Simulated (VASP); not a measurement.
AlCo (WC type), 2 atoms in the cell. Symmetry: P-6m2, No. 187, hexagonal system. The conventional cell has a = 3.031 Å, b = 3.031 Å, c = 2.970 Å, α = 90.00°, β = 90.00°, γ = 120.00°. Co (site symmetry -6m2) has 6 Al at 2.30 Å and 8 Co at 2.97 to 3.03 Å within 3.1 Å. Within 3.1 Å of Al (site symmetry -6m2) lie 6 Co at 2.30 Å and 8 Al at 2.97 to 3.03 Å. 

| Property | Result |
| --- | --- |
| Program | VASP 6.6.1 |
| Task | relaxation of cell and atoms |
| Functional | PBE |
| Potentials or basis | VASP PAW PBE potentials, release 64 (Co, Al) |
| Cutoff | 600 eV |
| k mesh | 15 × 15 × 13 |
| Occupations | fermi-dirac, width 0.08 eV |
| Spin | no spin polarisation |
| Target pressure | 25 GPa |
| Dipole correction | no |
| Further INCAR settings | ALGO = Normal; EDIFF = 1e-07; IBRION = 2; EDIFFG = -0.005; NSW = 60; ISIF = 3 |

Potentials or basis: VASP PAW PBE potentials, release 64 (Co, Al).

Launch:

```bash
$ cat potpaw_PBE.64/Co/POTCAR potpaw_PBE.64/Al/POTCAR > POTCAR
$ mpirun -np 1 vasp_std > vasp.out
```

Hardware: 1 thread of Intel(R) Xeon(R) 6975P-C (Granite Rapids), with other jobs on the host.

**Question.** How long does it take, and how much memory?

**Answer.** It took 3.3 min on 1 thread of Intel(R) Xeon(R) 6975P-C (Granite Rapids) (shared host), peak memory 0.21 GiB. Counts: scf iterations 150, k points 189, ion steps 17.
